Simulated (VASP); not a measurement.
# LaBe2 (Imma) in VASP: further runs

Runs on LaBe2. Level: PBE. Tasks: single point, relaxation of cell and atoms.

Program: VASP 6.6.1. These are calculated values, not measurements. Logs are shortened: lines on timing, memory, paths and dates and some standing lists are left out, and cuts for length are marked.

### 1 The cell of the first run

The structure is orthorhombic, space group Imma (No. 74). The conventional cell has a = 4.412 Å, b = 7.257 Å, c = 6.486 Å, α = 90.00°, β = 90.00°, γ = 90.00°. La (site symmetry mm2) has 12 Be at 2.91 to 3.32 Å and 4 La at 3.21 to 3.74 Å within 3.8 Å. Be (site symmetry m) has 4 Be at 2.35 to 2.52 Å and 4 La at 2.91 to 3.00 Å within 3.1 Å.

The cell was generated, and may not be a known phase.

### 2 Single point, PBE

INCAR reads:

```
SYSTEM = LaBe2
PREC = Accurate ; ENCUT = 520
EDIFF = 1E-7 ; ISMEAR = 0
SIGMA = 0.2 ; LREAL = .False.
LASPH = .True. ; NELM = 80
ALGO = Normal ; ISIF = 2
LWAVE = .False. ; LCHARG = .True.
GGA = PE ; LELF = .True.
LVHAR = .True. ; NBANDS = 24
```

KPOINTS reads:

```
Automatic mesh
0
Gamma
  5 5 5
  0 0 0
```

POSCAR reads:

```
LaBe2
1.0
   -2.2058918246      3.6284896915      3.2431876030
    2.2058918246     -3.6284896915      3.2431876030
    2.2058918246      3.6284896915     -3.2431876030
La Be
2 4
Direct
    0.3200267078      0.0700267078      0.2500000000
    0.6799732922      0.9299732922      0.7500000000
    0.7382860471      0.6553333947      0.0829526524
    0.2617139529      0.3446666053      0.9170473476
    0.0723807423      0.6553333947      0.4170473476
    0.9276192577      0.3446666053      0.5829526524
```

Potentials or basis: VASP PAW PBE potentials, release 64 (La, Be).

On the command line:

```console
$ cat potpaw_PBE.64/La/POTCAR potpaw_PBE.64/Be/POTCAR > POTCAR
$ mpirun -np 1 vasp_std > vasp.out
```

OUTCAR:

```text
SYSTEM = LaBe2
   PREC = Accurate
   ENCUT = 520
   EDIFF = 1E-7
   ISMEAR = 0
   LREAL = .False.
   LASPH = .True.
   NELM = 80
   ISIF = 2
   GGA = PE

 ion  position               nearest neighbor table
   1  0.320  0.070  0.250-   4 2.91   6 2.91   6 2.91   4 2.91   5 2.95   3 2.95   4 3.00   6 3.00
                             2 3.21   2 3.21
   2  0.680  0.930  0.750-   3 2.91   5 2.91   5 2.91   3 2.91   6 2.95   4 2.95   3 3.00   5 3.00
                             1 3.21   1 3.21
   3  0.738  0.655  0.083-   4 2.35   2 2.91   2 2.91   1 2.95   2 3.00
   4  0.262  0.345  0.917-   3 2.35   1 2.91   1 2.91   2 2.95   1 3.00
   5  0.072  0.655  0.417-   6 2.35   2 2.91   2 2.91   1 2.95   2 3.00
   6  0.928  0.345  0.583-   5 2.35   1 2.91   1 2.91   2 2.95   1 3.00

  LATTYP: Found a body centered orthorhombic cell.
 ALAT       =     4.4117836492
 B/A-ratio  =     1.4702387338
 C/A-ratio  =     1.6449082639

  Lattice vectors:

 A1 = (   2.2058918246,  -3.6284896915,  -3.2431876030)
 A2 = (  -2.2058918246,  -3.6284896915,   3.2431876030)
 A3 = (  -2.2058918246,   3.6284896915,  -3.2431876030)

Analysis of symmetry for initial positions (statically):
=====================================================================
 Subroutine PRICEL returns:
 Original cell was already a primitive cell.

 Routine SETGRP: Setting up the symmetry group for a
 body centered orthorhombic supercell.

 Subroutine GETGRP returns: Found  8 space group operations
 (whereof  4 operations were pure point group operations)
 out of a pool of  8 trial point group operations.

The static configuration has the point symmetry C_2h.
 The point group associated with its full space group is D_2h.

Analysis of symmetry for dynamics (positions and initial velocities):
=====================================================================
 Subroutine PRICEL returns:
 Original cell was already a primitive cell.

 Routine SETGRP: Setting up the symmetry group for a
 body centered orthorhombic supercell.

 Subroutine GETGRP returns: Found  8 space group operations
 (whereof  4 operations were pure point group operations)
 out of a pool of  8 trial point group operations.

The dynamic configuration has the point symmetry C_2h.
 The point group associated with its full space group is D_2h.

 Subroutine INISYM returns: Found  8 space group operations
 (whereof  4 operations are pure point group operations),
 and found     1 'primitive' translations

----------------------------------------------------------------------------------------

                                     Primitive cell

  volume of cell :     103.8346

  direct lattice vectors                    reciprocal lattice vectors
    -2.205891825  3.628489692  3.243187603     0.000000000  0.137798380  0.154169312
     2.205891825 -3.628489692  3.243187603     0.226665693  0.000000000  0.154169312
     2.205891825  3.628489692 -3.243187603     0.226665693  0.137798380  0.000000000

  length of vectors
     5.343235163  5.343235163  5.343235163     0.206776619  0.274126820  0.265265395

  position of ions in fractional coordinates (direct lattice)
     0.320026708  0.070026708  0.250000000
     0.679973292  0.929973292  0.750000000
     0.738286047  0.655333395  0.082952652
     0.261713953  0.344666605  0.917047348
     0.072380742  0.655333395  0.417047348
     0.927619258  0.344666605  0.582952652

  ion indices of the primitive-cell ions
   primitive index   ion index
                 1           1
                 2           2
                 3           3
                 4           4
                 5           5
                 6           6

----------------------------------------------------------------------------------------

 KPOINTS: Automatic mesh

Automatic generation of k-mesh.
 Grid dimensions read from file:
 generate k-points for:    5    5    5

 Generating k-lattice:

  Cartesian coordinates                     Fractional coordinates (reciprocal lattice)
     0.000000000  0.027559676  0.030833862     0.200000000 -0.000000000  0.000000000
     0.045333139  0.000000000  0.030833862     0.000000000  0.200000000  0.000000000
     0.045333139  0.027559676  0.000000000     0.000000000 -0.000000000  0.200000000

  Length of vectors
     0.041355324  0.054825364  0.053053079

  Shift w.r.t. Gamma in fractional coordinates (k-lattice)
     0.000000000  0.000000000  0.000000000

 Subroutine IBZKPT returns following result:
 ===========================================

 Found     27 irreducible k-points:

 Following reciprocal coordinates:
            Coordinates               Weight
  0.000000  0.000000  0.000000      1.000000
  0.200000  0.000000  0.000000      4.000000
  0.400000 -0.000000  0.000000      4.000000
  0.000000  0.200000 -0.000000      4.000000
  0.200000  0.200000  0.000000      8.000000
  0.400000  0.200000  0.000000      8.000000
[... 16 lines left out ...]
 -0.400000 -0.200000  0.200000      4.000000
 -0.200000 -0.200000  0.200000      2.000000
 [... further k-points ...]
   k-points           NKPTS =     27   k-points in BZ     NKDIM =     27   number of bands    NBANDS=     24
   number of dos      NEDOS =    301   number of ions     NIONS =      6
   total plane-waves  NPLWV =  64000
   dimension x,y,z NGX =    40 NGY =   40 NGZ =   40
   dimension x,y,z NGXF=    80 NGYF=   80 NGZF=   80
   ions per type =               2   4
   NGX,Y,Z   is equivalent  to a cutoff of  12.45, 12.45, 12.45 a.u.
   NGXF,Y,Z  is equivalent  to a cutoff of  24.89, 24.89, 24.89 a.u.
 SYSTEM =  LaBe2
   PREC   = accura    normal or accurate (medium, high low for compatibility)
   ISTART =      0    job   : 0-new  1-cont  2-samecut
   ICHARG =      2    charge: 1-file 2-atom 10-const
   ISPIN  =      1    spin polarized calculation?
   LNONCOLLINEAR =      F non collinear calculations
   LSORBIT =      F    spin-orbit coupling
   LASPH  =      T    aspherical Exc in radial PAW
   ENCUT  =  520.0 eV  38.22 Ry    6.18 a.u.   9.93  9.93  9.93*2*pi/ulx,y,z
   NELM   =     80;   NELMIN=  2; NELMDL= -5     # of ELM steps
   EDIFF  = 0.1E-06   stopping-criterion for ELM
   LREAL  =      F    real-space projection
   EDIFFG = 0.1E-05   stopping-criterion for IOM
   NSW    =      0    number of steps for IOM
   IBRION =     -1    ionic relax: 0-MD 1-quasi-New 2-CG
   NFREE  =      0    steps in history (QN), initial steepest desc. (CG)
   ISIF   =      2    stress and relaxation
   ISYM   =      2    0-nonsym 1-usesym 2-fastsym
   POTIM  = 0.5000    time-step for ionic-motion
   TEBEG  =    0.0;   TEEND  =   0.0 temperature during run
   PSTRESS=    0.0 pullay stress
   NELECT =      30.0000    total number of electrons
   NUPDOWN=      -1.0000    fix difference up-down
   EMIN   =  10.00;   EMAX   =-10.00  energy-range for DOS
   EFERMI =   0.00;   METHOD = LEGACY
   ISMEAR =     0;   SIGMA  =   0.20  broadening in eV -4-tet -1-fermi 0-gaus
   EFERMI_NEDOS =   21; number of points for ismear=-14 and -15
   IALGO  =     38    algorithm
   IMIX   =      4    mixing-type and parameters
     AMIX     =   0.40;   BMIX     =  1.00
     AMIX_MAG =   1.60;   BMIX_MAG =  1.00
  volume/ion in A,a.u.               =      17.31       116.79
  Fermi-wavevector in a.u.,A,eV,Ry     =   1.082267  2.045189 15.936537  1.171302
  Thomas-Fermi vector in A             =   2.218304
   LORBIT       =      0    0 simple, 1 ext, 2 COOP (PROOUT), +10 PAW based schemes
   GGA     = PE    functional components
   LHFCALC =     F    Hartree Fock is set to
   AEXX    =    0.0000 exact exchange contribution
   IVDW    =     0    specifies the selected vdW correction
   LEPSILON=     F    determine dielectric tensor
   LRPA    =     F    only Hartree local field effects (RPA)
 non-spin polarized calculation
 Gauss-broadening in eV      SIGMA  =   0.20
  energy-cutoff  :      520.00
  volume of cell :      103.83
 maximum number of plane-waves:      2822
   NGX = 19   NGY = 19   NGZ = 19

 number of electron      29.9999999 magnetization

 Free energy of the ion-electron system (eV)
  ---------------------------------------------------
  ext. energy  EPLUGINS =         0.00000000
  ---------------------------------------------------
  free energy    TOTEN  =       -23.97527618 eV

  energy without entropy =      -23.88861655  energy(sigma->0) =      -23.93194637

 E-fermi :   7.1560     XC(G=0): -10.0930

 val. band max:        7.1532487447   @ k =  -0.2000   0.4000  -0.0000
 cond. band min:       7.2298364804   @ k =   0.4000  -0.0000   0.0000
 fundamental gap:      0.0765877358
 Fermi energy:         7.1560263233

 k-point     1 :       0.0000    0.0000    0.0000
  band No.  band energies     occupation
      1     -25.0581      2.00000
      2     -24.6400      2.00000
      3      -9.4064      2.00000
      4      -9.1110      2.00000
      5      -8.8157      2.00000
      6      -8.4444      2.00000
[... 16 lines left out ...]
     23       9.7387      0.00000
     24       9.7600      0.00000

 k-point     2 :       0.2000    0.0000    0.0000
  band No.  band energies     occupation
      1     -25.0454      2.00000
      2     -24.6531      2.00000
      3      -9.3905      2.00000
      4      -9.1244      2.00000
      5      -8.8387      2.00000
      6      -8.4488      2.00000
[... 16 lines left out ...]
     23       9.7469      0.00000
     24       9.8510      0.00000

 k-point     3 :       0.4000   -0.0000    0.0000
  band No.  band energies     occupation
      1     -25.0228      2.00000
      2     -24.6762      2.00000
      3      -9.3576      2.00000
      4      -9.1455      2.00000
      5      -8.8869      2.00000
      6      -8.4594      2.00000
[... 16 lines left out ...]
     23       9.6547      0.00000
     24       9.7206      0.00000
[... 514 lines left out ...]
 k-point    23 :      -0.4000   -0.2000    0.2000
  band No.  band energies     occupation
      1     -25.0122      2.00000
      2     -24.6865      2.00000
      3      -9.3745      2.00000
      4      -9.1681      2.00000
      5      -9.0773      2.00000
      6      -8.3983      2.00000
[... 16 lines left out ...]
     23       9.5547      0.00000
     24       9.7302      0.00000

 k-point    24 :      -0.2000   -0.2000    0.2000
  band No.  band energies     occupation
      1     -25.0329      2.00000
      2     -24.6656      2.00000
      3      -9.3385      2.00000
      4      -9.1347      2.00000
      5      -9.0182      2.00000
      6      -8.3994      2.00000
[... 16 lines left out ...]
     23       9.6585      0.00000
     24       9.8475      0.00000

 [... further k-points ...]

------------------------ aborting loop because EDIFF is reached ----------------------------------------

  FORCE on cell =-STRESS in cart. coord.  units (eV):
  Direction    XX          YY          ZZ          XY          YZ          ZX
  --------------------------------------------------------------------------------------
  -------------------------------------------------------------------------------------
  Total        0.2858790      0.3210999      0.1904443      0.0000000      0.0000000      0.0000000
  in kB        4.4111380      4.9545994      2.9385727      0.0000000      0.0000000      0.0000000
  external PRESSURE =       4.1014367 kB  Pullay stress =       0.0000000 kB

 VOLUME and BASIS-vectors are now :
 -----------------------------------------------------------------------------
  energy-cutoff  :      520.00
  volume of cell :      103.83
      direct lattice vectors                 reciprocal lattice vectors
    -2.205891825  3.628489692  3.243187603     0.000000000  0.137798380  0.154169312
     2.205891825 -3.628489692  3.243187603     0.226665693  0.000000000  0.154169312
     2.205891825  3.628489692 -3.243187603     0.226665693  0.137798380  0.000000000

 POSITION                                       TOTAL-FORCE (eV/Angst)
 -----------------------------------------------------------------------------------
      0.00000      1.81424      0.45422        -0.000000      0.000000      0.018629
      2.20589      1.81424      2.78897         0.000000      0.000000     -0.018629
      0.00000      0.60199      4.25074        -0.000000      0.042400     -0.006326
      2.20589      3.02650     -1.00755         0.000000     -0.042400      0.006326
      2.20589     -0.60199      1.00755        -0.000000     -0.042400     -0.006326
      0.00000      4.23048      2.23564         0.000000      0.042400      0.006326
 -----------------------------------------------------------------------------------
    total drift:                               -0.000000     -0.000000      0.000000

  FREE ENERGIE OF THE ION-ELECTRON SYSTEM (eV)
  ---------------------------------------------------
  free  energy   TOTEN  =       -23.9752761826 eV

  energy  without entropy=      -23.8886165537  energy(sigma->0) =      -23.93194637
```

Wall time 60 s (1 thread of Intel Xeon 6975P-C (Granite Rapids), shared host); peak memory 0.27 GiB.

Results:

| Quantity | Value |
| --- | --- |
| Free energy | -23.9753 eV |
| Pressure | 0.4 GPa |
| Largest force | 0.043 eV/Å |
| Band gap on the k mesh | zero (bands 15 and 16 overlap by 1.69 eV) |

Forces in eV/Å, atoms in the order of the input:
```
La   0.000  0.000  0.019
La   0.000  0.000 -0.019
Be   0.000  0.042 -0.006
Be   0.000 -0.042  0.006
Be   0.000 -0.042 -0.006
Be   0.000  0.042  0.006
```

Caveat: spin-orbit coupling is left out, which moves the levels of the heavy elements.

(Part 1 of 2 ends here.)

The gap in the log of VASP goes by the Fermi energy; the results here count the filled bands.